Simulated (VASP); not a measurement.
P: relaxation of cell and atoms with LDA

The system is P, a slab with vacuum.

```
CELL_PARAMETERS angstrom
4.62700 0.00000 0.00000
0.00000 3.30377 0.00000
0.00000 0.00000 27.81958
ATOMIC_POSITIONS crystal
P 0.08892 0.00000 0.37934
P 0.41108 0.50000 0.37934
P 0.58892 0.50000 0.30363
P 0.91108 0.00000 0.30363
```

```json
{
  "Program": "VASP 6.6.1",
  "Task": "relaxation of cell and atoms",
  "Functional": "LDA",
  "Potentials or basis": "VASP PAW LDA potentials, release 64 (P)",
  "Cutoff": "500 eV",
  "k mesh": "6 × 8 × 1",
  "Occupations": "fermi-dirac, width 0.02 eV",
  "Spin": "no spin polarisation",
  "Dipole correction": "yes",
  "Further INCAR settings": "ALGO = Normal; EDIFF = 1e-07; NELMDL = -8; IBRION = 2; EDIFFG = -0.005; NSW = 80; ISIF = 3"
}
```

| Item | Value |
| --- | --- |
| Relaxed cell | a = 4.363 Å, b = 3.271 Å, c = 27.820 Å, α = 90.00°, β = 90.00°, γ = 90.00° |
| Space group after relaxing (to 0.1 Å) | Pmna (No. 53) |
| Energy gained by relaxing | 16.9 meV/atom |
| Ionic steps | 12 |
| Band gap on the k mesh | 0.60 eV |

Step by step:
```
step  energy change (eV)  largest force (eV/Å)  pressure (GPa)  volume (Å³)
   1              0.0000                0.2944           -0.72       425.27
   2             -0.0252                0.5545            0.42       402.01
   3             -0.0456                0.2718           -0.07       411.00
   4             -0.0544                0.0770           -0.01       408.42
   5             -0.0550                0.0930            0.02       407.51
   6             -0.0597                0.0912            0.02       405.47
   7             -0.0659                0.0959            0.04       400.03
   8             -0.0661                0.0991            0.04       398.73
   9             -0.0672                0.0575           -0.06       397.41
  10             -0.0675                0.0196           -0.03       397.81
  11             -0.0673                0.0319            0.04       395.81
  12             -0.0677                0.0012            0.00       397.00
```

Final structure:
```yaml
crystal:
  lattice:
    - [4.36316, 0.00000, 0.00000]
    - [0.00000, 3.27066, 0.00000]
    - [0.00000, 0.00000, 27.81958]
  atoms:
    - { symbol: P, position: [0.08132, 0.00000, 0.37934] }
    - { symbol: P, position: [0.41868, 0.50000, 0.37934] }
    - { symbol: P, position: [0.58132, 0.50000, 0.30363] }
    - { symbol: P, position: [0.91868, 0.00000, 0.30363] }
```

Levels at points of the mesh, in eV from the valence-band top:
```tsv
k point	band 7	band 8	band 9	band 10	band 11	band 12	band 13	band 14
(0.00, 0.00, 0.00)	-3.60	-2.03	-1.83	0.00	0.60	1.43	2.70	3.51
(0.50, 0.00, 0.00)	-2.65	-2.65	-1.02	-1.02	2.07	2.07	3.41	3.41
(0.00, 0.50, 0.00)	-2.81	-2.81	-2.11	-2.11	1.22	1.22	1.79	1.79
(0.50, 0.50, 0.00)	-5.05	-5.05	-1.38	-1.38	2.32	2.32	4.38	4.38
```

It took 14 min on 1 thread of Intel(R) Xeon(R) Platinum 8559C (Emerald Rapids), on a shared host, peak memory 0.39 GiB.

Caveat: the relaxation moved the vacuum too, so the length across it says nothing of the material.
